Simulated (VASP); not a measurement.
# Pt (Fm-3m) in VASP: a series of runs, part 2 of 2

VASP 6.6.1. The steps go on from the part before.

## 4. Single point, r2SCAN

The input, POSCAR:

```
Pt
1.0
    0.0000000000      1.9717849081      1.9717849081
    1.9717849081      0.0000000000      1.9717849081
    1.9717849081      1.9717849081      0.0000000000
Pt
1
Direct
    0.0000000000      0.0000000000      0.0000000000
```

The input, INCAR.step1:

```
SYSTEM = Pt
  PREC = Accurate
  ENCUT = 520
  ISMEAR = -1
  SIGMA = 0.15
  LREAL = .False.
  LASPH = .True.
  NELM = 100
  NBANDS = 11
  GGA = PE
  ALGO = Normal
  EDIFF = 1E-4
  LWAVE = .True.
  LCHARG = .False.
```

The input, INCAR.step2:

```
SYSTEM = Pt
  PREC = Accurate
  ENCUT = 520
  EDIFF = 1E-6
  ISMEAR = -1
  SIGMA = 0.15
  LREAL = .False.
  LASPH = .True.
  NELM = 100
  ALGO = Normal
  ISIF = 2
  LWAVE = .False.
  LCHARG = .False.
  METAGGA = R2SCAN
  LMIXTAU = .True.
  NBANDS = 11
  ISTART = 1
```

The input, KPOINTS:

```
Automatic mesh
0
Gamma
  18 18 18
  0 0 0
```

Potentials or basis: VASP PAW PBE potentials, release 64 (Pt).

Launch:

```
$ cat potpaw_PBE.64/Pt/POTCAR > POTCAR
$ cp INCAR.step1 INCAR
$ mpirun -np 1 vasp_std > vasp.out
$ cp INCAR.step2 INCAR
$ mpirun -np 1 vasp_std > vasp.out
```

OUTCAR:

```text
SYSTEM = Pt
   PREC = Accurate
   ENCUT = 520
   EDIFF = 1E-6
   ISMEAR = -1
   LREAL = .False.
   LASPH = .True.
   NELM = 100
   ISIF = 2
   METAGGA = R2SCAN
   ISTART = 1

 ion  position               nearest neighbor table
   1  0.000  0.000  0.000-

  LATTYP: Found a face centered cubic cell.
 ALAT       =     3.9435698162

  Lattice vectors:

 A1 = (   0.0000000000,   1.9717849081,   1.9717849081)
 A2 = (   1.9717849081,   0.0000000000,   1.9717849081)
 A3 = (   1.9717849081,   1.9717849081,   0.0000000000)

Analysis of symmetry for initial positions (statically):
=====================================================================
 Subroutine PRICEL returns:
 Original cell was already a primitive cell.

 Routine SETGRP: Setting up the symmetry group for a
 face centered cubic supercell.

 Subroutine GETGRP returns: Found 48 space group operations
 (whereof 48 operations were pure point group operations)
 out of a pool of 48 trial point group operations.

The static configuration has the point symmetry O_h .

Analysis of symmetry for dynamics (positions and initial velocities):
=====================================================================
 Subroutine PRICEL returns:
 Original cell was already a primitive cell.

 Routine SETGRP: Setting up the symmetry group for a
 face centered cubic supercell.

 Subroutine GETGRP returns: Found 48 space group operations
 (whereof 48 operations were pure point group operations)
 out of a pool of 48 trial point group operations.

The dynamic configuration has the point symmetry O_h .

 Subroutine INISYM returns: Found 48 space group operations
 (whereof 48 operations are pure point group operations),
 and found     1 'primitive' translations

----------------------------------------------------------------------------------------

                                     Primitive cell

  volume of cell :      15.3323
[... 111 lines left out ...]
   LORBIT       =      0    0 simple, 1 ext, 2 COOP (PROOUT), +10 PAW based schemes
   METAGGA = R2SCAN    functional components
   LHFCALC =     F    Hartree Fock is set to
   AEXX    =    0.0000 exact exchange contribution
   IVDW    =     0    specifies the selected vdW correction
   LEPSILON=     F    determine dielectric tensor
   LRPA    =     F    only Hartree local field effects (RPA)
 non-spin polarized calculation
  energy-cutoff  :      520.00
  volume of cell :       15.33
 maximum number of plane-waves:       424
 NGX is ok and might be reduce to    24

 number of electron      10.0000001 magnetization

 Free energy of the ion-electron system (eV)
  ---------------------------------------------------
  ext. energy  EPLUGINS =         0.00000000
  ---------------------------------------------------
  free energy    TOTEN  =       -51.55962577 eV

  energy without entropy =      -51.45034564  energy(sigma->0) =      -51.50498571

 E-fermi :  10.7186     XC(G=0): -14.5192

 val. band max:       10.7154827364   @ k =  -0.3889   0.3889   0.1667
 cond. band min:      10.7188917558   @ k =  -0.3333   0.3889   0.1111
 fundamental gap:      0.0034090194
 Fermi energy:        10.7186453714

 k-point     1 :       0.0000    0.0000    0.0000
  band No.  band energies     occupation
      1       0.3954      2.00000
      2       6.8884      2.00000
      3       6.8884      2.00000
      4       6.8884      2.00000
      5       8.9953      1.99998
      6       8.9953      1.99998
      7      26.2286      0.00000
      8      31.3002      0.00000
      9      31.3002      0.00000
     10      31.3002      0.00000
     11      37.1095      0.00000
[... 309 lines left out ...]
 k-point    24 :      -0.2222    0.0556    0.0000
  band No.  band energies     occupation
      1       2.4848      2.00000
      2       6.4106      2.00000
      3       7.2732      2.00000
      4       7.3391      2.00000
      5       8.8291      1.99999
      6       9.5151      1.99934
      7      25.0820      0.00000
      8      28.1066      0.00000
      9      32.6044      0.00000
     10      34.2307      0.00000
     11      35.4334      0.00000

 [... further k-points ...]

------------------------ aborting loop because EDIFF is reached ----------------------------------------

  FORCE on cell =-STRESS in cart. coord.  units (eV):
  Direction    XX          YY          ZZ          XY          YZ          ZX
  --------------------------------------------------------------------------------------
  -------------------------------------------------------------------------------------
  Total        0.0704393      0.0704393      0.0704393     -0.0000000      0.0000000      0.0000000
  in kB        7.3606593      7.3606593      7.3606593     -0.0000000      0.0000000      0.0000000
  external PRESSURE =       7.3606593 kB  Pullay stress =       0.0000000 kB

 VOLUME and BASIS-vectors are now :
 -----------------------------------------------------------------------------
  energy-cutoff  :      520.00
  volume of cell :       15.33
      direct lattice vectors                 reciprocal lattice vectors
     0.000000000  1.971784908  1.971784908    -0.253577354  0.253577354  0.253577354
     1.971784908  0.000000000  1.971784908     0.253577354 -0.253577354  0.253577354
     1.971784908  1.971784908  0.000000000     0.253577354  0.253577354 -0.253577354

 POSITION                                       TOTAL-FORCE (eV/Angst)
 -----------------------------------------------------------------------------------
      0.00000      0.00000      0.00000        -0.000000      0.000000     -0.000000
 -----------------------------------------------------------------------------------
    total drift:                               -0.000000      0.000000     -0.000000

  FREE ENERGIE OF THE ION-ELECTRON SYSTEM (eV)
  ---------------------------------------------------
  free  energy   TOTEN  =       -51.5596257686 eV

  energy  without entropy=      -51.4503456426  energy(sigma->0) =      -51.50498571
```

It took 61 s on 1 thread of Intel Xeon Platinum 8488C (Sapphire Rapids), shared host; peak memory 0.17 GiB.

Results:

| Item | Value |
| --- | --- |
| Free energy | -51.5596 eV |
| Pressure | 0.7 GPa |
| Band gap on the k mesh | zero (bands 5 and 6 overlap by 2.31 eV) |

Levels at points of the mesh, in eV from the Fermi level:
```tsv
k point	band 1	band 2	band 3	band 4	band 5	band 6	band 7	band 8	band 9	band 10
(0.00, 0.00, 0.00)	-10.32	-3.83	-3.83	-3.83	-1.72	-1.72	15.51	20.58	20.58	20.58
(0.50, 0.00, 0.00)	-7.42	-3.92	-3.92	-0.25	0.00	0.00	6.01	15.15	19.82	19.82
(0.50, 0.50, 0.00)	-7.13	-6.70	-0.08	0.49	0.49	1.96	9.14	11.95	11.95	21.06
```

Caveat: the PAW data sets were made with another functional, which shifts forces and pressure a little; spin-orbit coupling is left out, which moves the levels of the heavy elements.

## 5. Relaxation of cell and atoms, r2SCAN

This run uses another cell than the first one, of 15.29 Å³/atom.

The input, POSCAR:

```
Pt
1.0
    0.0000000000      1.9699842908      1.9699842908
    1.9699842908      0.0000000000      1.9699842908
    1.9699842908      1.9699842908      0.0000000000
Pt
1
Direct
    0.0000000000      0.0000000000      0.0000000000
```

The input, INCAR.step1:

```
SYSTEM = Pt
ALGO     = Normal         ! electronic algorithm
EDIFF    = 1E-4           ! SCF threshold, eV
ENCUT    = 600            ! plane-wave cutoff, eV
GGA      = PE             ! functional
ISMEAR   = -1             ! smearing method
LASPH    = .TRUE.         ! aspherical terms in the spheres
LCHARG   = .FALSE.        ! write CHGCAR
LREAL    = .FALSE.        ! projectors in reciprocal space
LWAVE    = .TRUE.         ! write WAVECAR
NELM     = 60             ! most SCF steps
PREC     = Accurate       ! precision mode
SIGMA    = 0.15           ! smearing width, eV
```

The input, INCAR.step2:

```
SYSTEM = Pt
ALGO     = Normal         ! electronic algorithm
EDIFF    = 1E-6           ! SCF threshold, eV
EDIFFG   = -0.001         ! ionic threshold
ENCUT    = 600            ! plane-wave cutoff, eV
IBRION   = 2              ! ionic algorithm
ISIF     = 3              ! what is computed and relaxed
ISMEAR   = -1             ! smearing method
ISTART   = 1            
LASPH    = .TRUE.         ! aspherical terms in the spheres
LCHARG   = .FALSE.        ! write CHGCAR
LMIXTAU  = .TRUE.       
LREAL    = .FALSE.        ! projectors in reciprocal space
LWAVE    = .FALSE.        ! write WAVECAR
METAGGA  = R2SCAN         ! meta-GGA
NELM     = 60             ! most SCF steps
NSW      = 80             ! ionic steps
PREC     = Accurate       ! precision mode
SIGMA    = 0.15           ! smearing width, eV
```

The input, KPOINTS:

```
k-points
0
G
  18 18 18
  0 0 0
```

Launch:

```
$ cat potpaw_PBE.64/Pt/POTCAR > POTCAR
$ cp INCAR.step1 INCAR
$ mpirun -np 1 vasp_std > vasp.out
$ cp INCAR.step2 INCAR
$ mpirun -np 1 vasp_std > vasp.out
```

It took 1.9 min on 1 thread of Intel Xeon Platinum 8488C (Sapphire Rapids), shared host; peak memory 0.18 GiB.

It converged, with:

```
Free energy                           : -51.5588 eV
Relaxed volume                        : 15.38 Å³/atom
Relaxed cell                          : a = 2.791 Å, b = 2.791 Å, c = 2.791 Å, α = 60.00°, β = 60.00°, γ = 60.00°
Space group after relaxing (to 0.1 Å) : Fm-3m (No. 225)
Energy gained by relaxing             : 0.4 meV/atom
Ionic steps                           : 3
Pressure after relaxing               : 0.0 GPa
Band gap on the k mesh                : zero (bands 5 and 6 overlap by 2.30 eV)
```

Step by step:
```
step  energy change (eV)  largest force (eV/Å)  pressure (GPa)  volume (Å³)
   1              0.0000                0.0000            1.56        15.29
   2              0.0028                0.0000           -4.07        15.62
   3             -0.0004                0.0000            0.01        15.38
```

Final structure:
```yaml
crystal:
  lattice:
    - [0.00000, 1.97367, 1.97367]
    - [1.97367, 0.00000, 1.97367]
    - [1.97367, 1.97367, 0.00000]
  atoms:
    - { symbol: Pt, position: [0.00000, 0.00000, 0.00000] }
```

Levels at points of the mesh, in eV from the Fermi level:
```tsv
k point	band 3	band 4	band 5	band 6	band 7	band 8
(0.00, 0.00, 0.00)	-3.81	-3.81	-1.72	-1.72	15.52	20.57
(0.50, 0.00, 0.00)	-3.91	-0.24	0.00	0.00	5.99	15.16
(0.50, 0.50, 0.00)	-0.08	0.48	0.48	1.97	9.11	11.94
```

Caveat: the PAW data sets were made with another functional, which shifts forces and pressure a little; spin-orbit coupling is left out, which moves the levels of the heavy elements.

## 6. Overview

| task | cell | k mesh | cutoff (eV) | smearing | gap on the mesh (eV) | pressure (GPa) |
| --- | --- | --- | --- | --- | --- | --- |
| single point | a = 2.788 Å, angles 60.0°, 1 atom | 8 × 8 × 8 | 520 | gaussian 0.1 eV | none | -0.7 |
| single point | a = 2.786 Å, angles 60.0°, 1 atom | 18 × 18 × 18 | 520 | gaussian 0.1 eV | none | 0.7 |
| single point | a = 2.789 Å, angles 60.0°, 1 atom | 18 × 18 × 18 | 520 | fermi-dirac 0.15 eV | none | 0.7 |
| relaxation of cell and atoms | relaxed from a = 2.786 Å, angles 60.0°, 1 atom | 18 × 18 × 18 | 600 | fermi-dirac 0.15 eV | none | 0.0 |

Alike in all rows: level r2SCAN; potentials or basis VASP PAW PBE potentials, release 64 (Pt); no spin polarisation.

Caveats: the PAW data sets were made with another functional, which shifts forces and pressure a little; spin-orbit coupling is left out, which moves the levels of the heavy elements.

Total energies depend on the potentials used, so only differences within one code and one set of settings carry meaning.

The gap in the log of VASP goes by the Fermi energy; the results here count the filled bands.